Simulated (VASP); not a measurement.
# MgSe (F-43m) in VASP: settings compared, part 2 of 2

VASP 6.6.1. The steps go on from the part before.

**3. Single point, RPBE**

INCAR

```
SYSTEM = MgSe
ALGO = Normal
EDIFF = 1E-6
ENCUT = 600
GGA = RP
GGA_COMPAT = .False.
ISIF = 2
ISMEAR = -5
LASPH = .True.
LCHARG = .False.
LREAL = .False.
LWAVE = .False.
NBANDS = 11
NELM = 120
PREC = Accurate
SIGMA = 0.1
```

KPOINTS

```
k-points
0
Gamma
  4 4 4
  0 0 0
```

POSCAR

```
MgSe
1.0
    0.0000000000      2.9689276942      2.9689276942
    2.9689276942      0.0000000000      2.9689276942
    2.9689276942      2.9689276942      0.0000000000
Mg Se
1 1
Direct
    0.0000000000      0.0000000000      0.0000000000
    0.2500000000      0.2500000000      0.2500000000
```

Potentials or basis: VASP PAW PBE potentials, release 64 (Mg, Se).

Launch:

```console
$ cat potpaw_PBE.64/Mg/POTCAR potpaw_PBE.64/Se/POTCAR > POTCAR
$ mpirun -np 1 vasp_std > vasp.out
```

OUTCAR:

```text
SYSTEM = MgSe
   EDIFF = 1E-6
   ENCUT = 600
   GGA = RP
   ISIF = 2
   ISMEAR = -5
   LASPH = .True.
   LREAL = .False.
   NELM = 120
   PREC = Accurate

 ion  position               nearest neighbor table
   1  0.000  0.000  0.000-   2 2.57   2 2.57   2 2.57   2 2.57
   2  0.250  0.250  0.250-   1 2.57   1 2.57   1 2.57   1 2.57

  LATTYP: Found a face centered cubic cell.
 ALAT       =     5.9378553884

  Lattice vectors:

 A1 = (   0.0000000000,   2.9689276942,   2.9689276942)
 A2 = (   2.9689276942,   0.0000000000,   2.9689276942)
 A3 = (   2.9689276942,   2.9689276942,   0.0000000000)

Analysis of symmetry for initial positions (statically):
=====================================================================
 Subroutine PRICEL returns:
 Original cell was already a primitive cell.

 Routine SETGRP: Setting up the symmetry group for a
 face centered cubic supercell.

 Subroutine GETGRP returns: Found 24 space group operations
 (whereof 24 operations were pure point group operations)
 out of a pool of 48 trial point group operations.

The static configuration has the point symmetry T_d .

Analysis of symmetry for dynamics (positions and initial velocities):
=====================================================================
 Subroutine PRICEL returns:
 Original cell was already a primitive cell.

 Routine SETGRP: Setting up the symmetry group for a
 face centered cubic supercell.

 Subroutine GETGRP returns: Found 24 space group operations
 (whereof 24 operations were pure point group operations)
 out of a pool of 48 trial point group operations.

The dynamic configuration has the point symmetry T_d .

 Subroutine INISYM returns: Found 24 space group operations
 (whereof 24 operations are pure point group operations),
 and found     1 'primitive' translations

----------------------------------------------------------------------------------------

                                     Primitive cell

  volume of cell :      52.3394

  direct lattice vectors                    reciprocal lattice vectors
     0.000000000  2.968927694  2.968927694    -0.168410972  0.168410972  0.168410972
     2.968927694  0.000000000  2.968927694     0.168410972 -0.168410972  0.168410972
     2.968927694  2.968927694  0.000000000     0.168410972  0.168410972 -0.168410972

  length of vectors
     4.198697811  4.198697811  4.198697811     0.291696361  0.291696361  0.291696361

  position of ions in fractional coordinates (direct lattice)
     0.000000000  0.000000000  0.000000000
     0.250000000  0.250000000  0.250000000

  ion indices of the primitive-cell ions
   primitive index   ion index
                 1           1
                 2           2

----------------------------------------------------------------------------------------

 KPOINTS: k-points

Automatic generation of k-mesh.
 Grid dimensions read from file:
 generate k-points for:    4    4    4

 Generating k-lattice:

  Cartesian coordinates                     Fractional coordinates (reciprocal lattice)
[... 22 lines left out ...]
  0.250000  0.250000  0.000000      6.000000
  0.500000  0.250000  0.000000     24.000000
 -0.250000  0.250000  0.000000     12.000000
  0.500000  0.500000  0.000000      3.000000
 -0.250000  0.500000  0.250000      6.000000
   k-points           NKPTS =      8   k-points in BZ     NKDIM =      8   number of bands    NBANDS=     11
   number of dos      NEDOS =    301   number of ions     NIONS =      2
   total plane-waves  NPLWV =  46656
   dimension x,y,z NGX =    36 NGY =   36 NGZ =   36
   dimension x,y,z NGXF=    72 NGYF=   72 NGZF=   72
   ions per type =               1   1
   NGX,Y,Z   is equivalent  to a cutoff of  14.25, 14.25, 14.25 a.u.
   NGXF,Y,Z  is equivalent  to a cutoff of  28.51, 28.51, 28.51 a.u.
 SYSTEM =  MgSe
   PREC   = accura    normal or accurate (medium, high low for compatibility)
   ISTART =      0    job   : 0-new  1-cont  2-samecut
   ICHARG =      2    charge: 1-file 2-atom 10-const
   ISPIN  =      1    spin polarized calculation?
   LNONCOLLINEAR =      F non collinear calculations
   LSORBIT =      F    spin-orbit coupling
   LASPH  =      T    aspherical Exc in radial PAW
   ENCUT  =  600.0 eV  44.10 Ry    6.64 a.u.   8.39  8.39  8.39*2*pi/ulx,y,z
   NELM   =    120;   NELMIN=  2; NELMDL= -5     # of ELM steps
   EDIFF  = 0.1E-05   stopping-criterion for ELM
   LREAL  =      F    real-space projection
   EDIFFG = 0.1E-04   stopping-criterion for IOM
   NSW    =      0    number of steps for IOM
   IBRION =     -1    ionic relax: 0-MD 1-quasi-New 2-CG
   NFREE  =      0    steps in history (QN), initial steepest desc. (CG)
   ISIF   =      2    stress and relaxation
   ISYM   =      2    0-nonsym 1-usesym 2-fastsym
   POTIM  = 0.5000    time-step for ionic-motion
   TEBEG  =    0.0;   TEEND  =   0.0 temperature during run
   PSTRESS=    0.0 pullay stress
   NELECT =       8.0000    total number of electrons
   NUPDOWN=      -1.0000    fix difference up-down
   EMIN   =  10.00;   EMAX   =-10.00  energy-range for DOS
   EFERMI =   0.00;   METHOD = LEGACY
   ISMEAR =    -5;   SIGMA  =   0.10  broadening in eV -4-tet -1-fermi 0-gaus
   EFERMI_NEDOS =   21; number of points for ismear=-14 and -15
   IALGO  =     38    algorithm
   IMIX   =      4    mixing-type and parameters
     AMIX     =   0.40;   BMIX     =  1.00
     AMIX_MAG =   1.60;   BMIX_MAG =  1.00
  volume/ion in A,a.u.               =      26.17       176.60
  Fermi-wavevector in a.u.,A,eV,Ry     =   0.875310  1.654096 10.424342  0.766168
  Thomas-Fermi vector in A             =   1.994963
   LORBIT       =      0    0 simple, 1 ext, 2 COOP (PROOUT), +10 PAW based schemes
   GGA     = RP    functional components
   LHFCALC =     F    Hartree Fock is set to
   AEXX    =    0.0000 exact exchange contribution
   IVDW    =     0    specifies the selected vdW correction
   LEPSILON=     F    determine dielectric tensor
   LRPA    =     F    only Hartree local field effects (RPA)
 non-spin polarized calculation
 Fermi weights with tetrahedron method with Bloechl corrections
  energy-cutoff  :      600.00
  volume of cell :       52.34
 maximum number of plane-waves:      1807
 NGX is ok and might be reduce to    36
   NGX = 17   NGY = 17   NGZ = 17

 number of electron       8.0000000 magnetization

 Free energy of the ion-electron system (eV)
  ---------------------------------------------------
  ext. energy  EPLUGINS =         0.00000000
  ---------------------------------------------------
  free energy    TOTEN  =        -7.01470360 eV

  energy without entropy =       -7.01470360  energy(sigma->0) =       -7.01470360

 E-fermi :   0.8934     XC(G=0):  -7.9878

 val. band max:        0.8144680825   @ k =   0.0000   0.0000   0.0000
 cond. band min:       3.6723331678   @ k =   0.0000   0.0000   0.0000
 fundamental gap:      2.8578650853
 Fermi energy:         0.8934327555

 k-point     1 :       0.0000    0.0000    0.0000
  band No.  band energies     occupation
      1     -10.7531      2.00000
      2       0.8145      2.00000
      3       0.8145      2.00000
      4       0.8145      2.00000
      5       3.6723      0.00000
      6       8.0164      0.00000
      7       8.0164      0.00000
      8       8.0164      0.00000
      9      11.1311      0.00000
     10      11.1311      0.00000
     11      12.7666      0.00000
[... 85 lines left out ...]
 k-point     8 :      -0.2500    0.5000    0.2500
  band No.  band energies     occupation
      1     -10.0032      2.00000
      2      -1.6347      2.00000
      3      -1.0405      2.00000
      4      -0.5618      2.00000
      5       6.1532      0.00000
      6       8.0628      0.00000
      7       8.4878      0.00000
      8       8.6595      0.00000
      9      12.5036      0.00000
     10      13.8161      0.00000
     11      14.3453      0.00000

------------------------ aborting loop because EDIFF is reached ----------------------------------------

  FORCE on cell =-STRESS in cart. coord.  units (eV):
  Direction    XX          YY          ZZ          XY          YZ          ZX
  --------------------------------------------------------------------------------------
  -------------------------------------------------------------------------------------
  Total        0.9447904      0.9447904      0.9447904      0.0000000      0.0000000     -0.0000000
  in kB       28.9212601     28.9212601     28.9212601      0.0000000      0.0000000     -0.0000000
  external PRESSURE =      28.9212601 kB  Pullay stress =       0.0000000 kB

 VOLUME and BASIS-vectors are now :
 -----------------------------------------------------------------------------
  energy-cutoff  :      600.00
  volume of cell :       52.34
      direct lattice vectors                 reciprocal lattice vectors
     0.000000000  2.968927694  2.968927694    -0.168410972  0.168410972  0.168410972
     2.968927694  0.000000000  2.968927694     0.168410972 -0.168410972  0.168410972
     2.968927694  2.968927694  0.000000000     0.168410972  0.168410972 -0.168410972

 POSITION                                       TOTAL-FORCE (eV/Angst)
 -----------------------------------------------------------------------------------
      0.00000      0.00000      0.00000        -0.000000      0.000000     -0.000000
      1.48446      1.48446      1.48446         0.000000     -0.000000      0.000000
 -----------------------------------------------------------------------------------
    total drift:                                0.000000      0.000000      0.000000

  FREE ENERGIE OF THE ION-ELECTRON SYSTEM (eV)
  ---------------------------------------------------
  free  energy   TOTEN  =        -7.0147036048 eV

  energy  without entropy=       -7.0147036048  energy(sigma->0) =       -7.01470360
```

stdout:

```text
POSCAR found type information on POSCAR MgSe
 POSCAR found :  2 types and       2 ions
 scaLAPACK will be used
 -----------------------------------------------------------------------------
|                                                                             |
|                                                                             |
|     You enforced a specific xc type in the INCAR file but a different       |
|     I HOPE YOU KNOW WHAT YOU ARE DOING!                                     |
|                                                                             |
 -----------------------------------------------------------------------------

 LDA part: xc-table for (Slater+PW92), standard interpolation
 POSCAR, INCAR and KPOINTS ok, starting setup
 FFT: planning ... GRIDC
 FFT: planning ... GRID_SOFT
 FFT: planning ... GRID
 WAVECAR not read
 entering main loop
```

It took 9.1 s on 1 thread of AMD EPYC 7R13 (Zen 3), shared host; peak memory 0.17 GiB.

What came out:

```yaml
Free_energy: -7.0147 eV
Pressure: 2.9 GPa
Band_gap_on_the_k_mesh: 2.86 eV, direct
```

Caveat: the k points lie up to 0.46 Å⁻¹ apart; the PAW data sets were made with another functional, which shifts forces and pressure a little.

**4. Single point, PBE**

INCAR

```
SYSTEM = MgSe
  ALGO = Normal
  EDIFF = 1E-6
  ENCUT = 600
  GGA = PE
  GGA_COMPAT = .FALSE.
  ISIF = 2
  ISMEAR = 1
  LASPH = .TRUE.
  LCHARG = .TRUE.
  LELF = .TRUE.
  LREAL = .FALSE.
  LVHAR = .TRUE.
  LWAVE = .FALSE.
  NBANDS = 11
  NELM = 120
  PREC = Accurate
  SIGMA = 0.1
```

KPOINTS

```
k-points
0
G
  4 4 4
  0 0 0
```

POSCAR is that of step 3.

Launch:

```console
$ cat potpaw_PBE.64/Mg/POTCAR potpaw_PBE.64/Se/POTCAR > POTCAR
$ mpirun -np 1 vasp_std > vasp.out
```

Run time: 10 s. Hardware: 1 thread of AMD EPYC 7R13 (Zen 3), shared host; peak memory 0.17 GiB.

The run converged. Its results:

```yaml
Free_energy: -7.4921 eV
Pressure: 1.4 GPa
Band_gap_on_the_k_mesh: 2.65 eV, direct
```

Levels at points of the mesh, in eV from the valence-band top:
```
           k point  band 2  band 3  band 4  band 5  band 6  band 7
(0.00, 0.00, 0.00)    0.00    0.00    0.00    2.65    7.12    7.12
(0.50, 0.00, 0.00)   -3.22   -0.37   -0.37    4.23    6.93    6.93
(0.50, 0.50, 0.00)   -2.95   -1.11   -1.11    3.42    4.89   10.75
```

Caveat: the k points lie up to 0.46 Å⁻¹ apart.

**5. Summary**

```tsv
level	spin	k mesh	smearing	gap on the mesh (eV)	pressure (GPa)
revPBE	collinear, zero start	3 × 3 × 3	gaussian 0.1 eV	2.80	3.0
RPBE	off	4 × 4 × 4	tetrahedron	2.86	2.9
PBE	off	4 × 4 × 4	methfessel-paxton 0.1 eV	2.65	1.4
```

Alike in all rows: task single point; potentials or basis VASP PAW PBE potentials, release 64 (Mg, Se); cell as given; cutoff (eV) 600.

Caveats: all runs use coarse meshes; the PAW data sets were made with another functional, which shifts forces and pressure a little (some runs).

Total energies depend on the potentials used, so only differences within one code and one set of settings carry meaning.
